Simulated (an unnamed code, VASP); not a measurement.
## Two plane-wave programs on Ir

```
Ir
1.0
     2.70838    0.00000    0.00000
    -1.35419    2.34553    0.00000
     0.00000    0.00000   23.84554
Ir
5
Direct
  0.66667 0.33333 0.31678
  0.33333 0.66667 0.40748
  0.00000 0.00000 0.50000
  0.66667 0.33333 0.59252
  0.33333 0.66667 0.68322
```

Alike in both runs: functional PBEsol; k mesh 15 × 15 × 1; occupations gaussian, width 0.1 eV; no spin polarisation.

The unnamed code relaxed the structure, and its values are those at the end. VASP's run is a single point on that final structure, the one shown.

```csv
,VASP,unnamed code
version,VASP 6.6.1,unnamed code
potentials or method,"VASP PAW PBE potentials, release 64 (Ir)","scalar-relativistic, plane waves, PAW"
plane-wave cutoff (eV),520,420
valence electrons in the cell,45,85
```

|  | VASP | unnamed code | unnamed code less VASP |
| --- | --- | --- | --- |
| gap on the k mesh at the Fermi level (eV) | none | none | - |
| rms of the force components (eV/Å) | 0.019 | 0.003 | -0.0162 |
| work function, face that differs most (eV) | 5.65 | 5.64 | -0.007 |

VASP's potentials were made for PBE, not for PBEsol. A gap of «none» marks a metal or a gap that the smearing closes. The functional is the same, so the differences come from potentials, cutoffs and numerics. VASP's potentials hold 45 valence electrons a cell and the unnamed code's 85, so a difference there can come from the potentials and not from the codes. The unnamed code's warnings: xc potential rough in thin density.

Spin-orbit coupling is off throughout.

How long it took:

|  | unnamed code | VASP |
| --- | --- | --- |
| wall time | 145 s | not given |
| run on | 1 thread | 1 core |
| processor | Arm Neoverse V1 | Intel Xeon Platinum 8259CL (Skylake/Cascade Lake) |
| launch command | `dft run input.yaml --threads 1 --pin off --max-ram 2560MiB --backend cpu --events-out ev --progress --plain --runs-dir out` | `mpirun -np 1 vasp_std > vasp.out` |

Each run was timed once on a host shared with other jobs, which can slow it. The unnamed code's time covers its whole relaxation, of 4 steps. The unnamed code was a development build.
